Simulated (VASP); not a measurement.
# Nb2P5 (Pnma) in VASP: a series of runs, part 3 of 3

VASP 6.6.1. The steps go on from the part before.

### Step 6. Single point, PBEsol (15.97 Å³/atom)

This run uses another cell than the first one, of 15.97 Å³/atom.

Input file INCAR:

```
PREC = Accurate
ENCUT = 520
EDIFF = 1E-6
ISMEAR = 0
SIGMA = 0.1
LREAL = Auto
LASPH = T
NELM = 80
ALGO = Normal
ISIF = 2
LWAVE = F
LCHARG = F
GGA = PS
NBANDS = 122
LUSENCCL = F
```

Input file KPOINTS:

```
regular mesh
0
Gamma
  2 10 6
```

Input file POSCAR:

```
Nb2P5
1.0
   16.8202297476      0.0000000000      0.0000000000
    0.0000000000      3.3512733722      0.0000000000
    0.0000000000      0.0000000000      7.9326101055
Nb P
8 20
Direct
    0.7738534338      0.2500000000      0.3270018889
    0.2261465662      0.7500000000      0.6729981111
    0.7261465662      0.7500000000      0.8270018889
    0.2738534338      0.2500000000      0.1729981111
    0.5954462277      0.2500000000      0.3355258124
    0.4045537723      0.7500000000      0.6644741876
    0.9045537723      0.7500000000      0.8355258124
    0.0954462277      0.2500000000      0.1644741876
    0.6859136114      0.7500000000      0.1520960229
    0.3140863886      0.2500000000      0.8479039771
    0.8140863886      0.2500000000      0.6520960229
    0.1859136114      0.7500000000      0.3479039771
    0.8153002770      0.2500000000      0.0050015678
    0.1846997230      0.7500000000      0.9949984322
    0.6846997230      0.7500000000      0.5050015678
    0.3153002770      0.2500000000      0.4949984322
    0.0406493728      0.2500000000      0.4609563532
    0.9593506272      0.7500000000      0.5390436468
    0.4593506272      0.7500000000      0.9609563532
    0.5406493728      0.2500000000      0.0390436468
    0.3839375534      0.7500000000      0.1844714670
    0.6160624466      0.2500000000      0.8155285330
    0.1160624466      0.2500000000      0.6844714670
    0.8839375534      0.7500000000      0.3155285330
    0.9785488805      0.7500000000      0.1189332719
    0.0214511195      0.2500000000      0.8810667281
    0.5214511195      0.2500000000      0.6189332719
    0.4785488805      0.7500000000      0.3810667281
```

Potentials or basis: VASP PAW PBE potentials, release 64 (Nb_sv, P).

The run is started by

```
> cat potpaw_PBE.64/Nb_sv/POTCAR potpaw_PBE.64/P/POTCAR > POTCAR
> mpirun -np 1 vasp_std > vasp.out
```

Wall time 14 min (1 × NVIDIA H100 80GB with 1 thread of AMD EPYC 7R13 (Zen 3), shared host); peak memory 2.5 GiB.

The run converged. Its results:

```
Free energy            : -221.6111 eV
Pressure               : -4.4 GPa
Largest force          : 0.025 eV/Å
Band gap on the k mesh : zero (bands 102 and 103 overlap by 0.63 eV)
```

Forces in eV/Å, atoms in the order of the input:
```
Nb  -0.012  0.000 -0.002
Nb   0.012  0.000  0.002
Nb   0.012  0.000 -0.002
Nb  -0.012  0.000  0.002
Nb   0.003  0.000  0.004
Nb  -0.003  0.000 -0.004
Nb  -0.003  0.000  0.004
Nb   0.003  0.000 -0.004
P    0.003  0.000  0.007
P   -0.003  0.000 -0.007
P   -0.003  0.000  0.007
P    0.003  0.000 -0.007
P   -0.003  0.000 -0.006
P    0.003  0.000  0.006
P    0.003  0.000 -0.006
P   -0.003  0.000  0.006
P   -0.015  0.000  0.020
P    0.015  0.000 -0.020
P    0.015  0.000  0.020
P   -0.015  0.000 -0.020
P    0.013  0.000 -0.010
P   -0.013  0.000  0.010
P   -0.013  0.000 -0.010
P    0.013  0.000  0.010
P   -0.008  0.000  0.012
P    0.008  0.000 -0.012
P    0.008  0.000  0.012
P   -0.008  0.000 -0.012
```

Levels at points of the mesh, in eV from the Fermi level:
```csv
k point,band 100,band 101,band 102,band 103,band 104,band 105
"(0.00, 0.00, 0.00)",-0.57,-0.48,-0.11,0.06,0.12,0.28
"(0.50, 0.00, 0.00)",-0.76,-0.43,-0.43,0.22,0.22,0.30
"(0.00, 0.50, 0.00)",-1.70,-0.05,-0.05,0.54,0.54,0.82
"(0.50, 0.50, 0.00)",-1.76,0.28,0.28,0.28,0.28,0.95
"(0.00, 0.00, 0.50)",-0.98,-0.40,-0.40,0.02,0.02,0.39
"(0.50, 0.00, 0.50)",-0.89,-0.56,-0.56,0.24,0.24,0.27
"(0.00, 0.50, 0.50)",-1.71,-0.39,-0.39,0.33,0.33,0.40
"(0.50, 0.50, 0.50)",-1.78,0.10,0.10,0.10,0.10,0.39
```

Caveat: the cell stands under tension; the PAW data sets were made with another functional, which shifts forces and pressure a little.

### Step 7. Summary

```tsv
cell	gap on the mesh (eV)	pressure (GPa)	largest force (eV/Å)
a = 16.431, b = 3.214, c = 7.729 Å, 28 atoms, atomic positions A	none	10.6	0.02
a = 16.566, b = 3.260, c = 7.797 Å, 28 atoms, atomic positions B	none	4.8	0.01
a = 16.696, b = 3.306, c = 7.865 Å, 28 atoms, atomic positions C	none	-0.1	0.02
a = 16.820, b = 3.351, c = 7.933 Å, 28 atoms, atomic positions D	none	-4.4	0.02
```

Alike in all rows: task single point; level PBEsol; potentials or basis VASP PAW PBE potentials, release 64 (Nb_sv, P); no spin polarisation; k mesh 2 × 10 × 6; cutoff (eV) 520; smearing gaussian 0.1 eV.

Caveats: the PAW data sets were made with another functional, which shifts forces and pressure a little; the cell stands under pressure (at least some runs); the cell stands under tension (at least some runs).

Total energies depend on the potentials used, so only differences within one code and one set of settings carry meaning.
